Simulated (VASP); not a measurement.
Write the native input for VASP 6.6.1 that does the following.

```yaml
Task: single point
Functional: PBE
Potentials_or_basis: VASP PAW PBE potentials, release 64 (Ca_sv, Si, S)
Cutoff: 520 eV
k_mesh: 4 × 4 × 2
Occupations: gaussian, width 0.2 eV
Spin: no spin polarisation
Dipole_correction: no
Further_INCAR_settings: ALGO = Normal; EDIFF = 1e-06; NBANDS = 51
```

The structure of Ca3SiS lies in POSCAR:

```
Ca3SiS
1.0
   -5.4920708534     -0.0008719419      0.1288054026
    0.1295871193      0.0009809347     -5.3049437141
   -0.0009650813    -10.3842374225      0.0012557348
Ca Si S
6 2 2
Direct
    0.5746635571      0.5142616476      1.0000159407
    0.5762588748      0.5146080866      0.4999950401
    1.0011281261      0.4340440885      0.7504835184
    0.0012585714      0.4338135157      0.2495287097
    0.5465607789      0.9986480072      0.7497627160
    0.5466332935      0.9986049624      0.2503554652
    0.8891641901      0.0538344161      0.4999337571
    0.8888159346      0.0537041547      0.9999234180
    0.4877170569      0.4992477463      0.7499311619
    0.4877996165      0.4992333748      0.2500702729
```

These files were run (other wordings do the same):

INCAR

```
  ALGO = Normal
  EDIFF = 1E-6
  ENCUT = 520
  GGA = PE
  ISIF = 2
  ISMEAR = 0
  LASPH = T
  LCHARG = F
  LREAL = F
  LWAVE = F
  NBANDS = 51
  NELM = 60
  PREC = Accurate
  SIGMA = 0.2
```

KPOINTS

```
k-points
0
Gamma
  4 4 2
```

Potentials or basis: VASP PAW PBE potentials, release 64 (Ca_sv, Si, S).

Launch:

```bash
$ cat potpaw_PBE.64/Ca_sv/POTCAR potpaw_PBE.64/Si/POTCAR potpaw_PBE.64/S/POTCAR > POTCAR
$ mpirun -np 1 vasp_std > vasp.out
```

Results of the run:

- Pressure: 0.1 GPa
- Largest force: 0.010 eV/Å
- Band gap on the k mesh: 0.64 eV

Caveat: semilocal functionals underestimate gaps, and a narrow one can read as zero.

It took 3.4 min on 1 thread of Intel(R) Xeon(R) 6975P-C (Granite Rapids), on a shared host, peak memory 0.48 GiB.
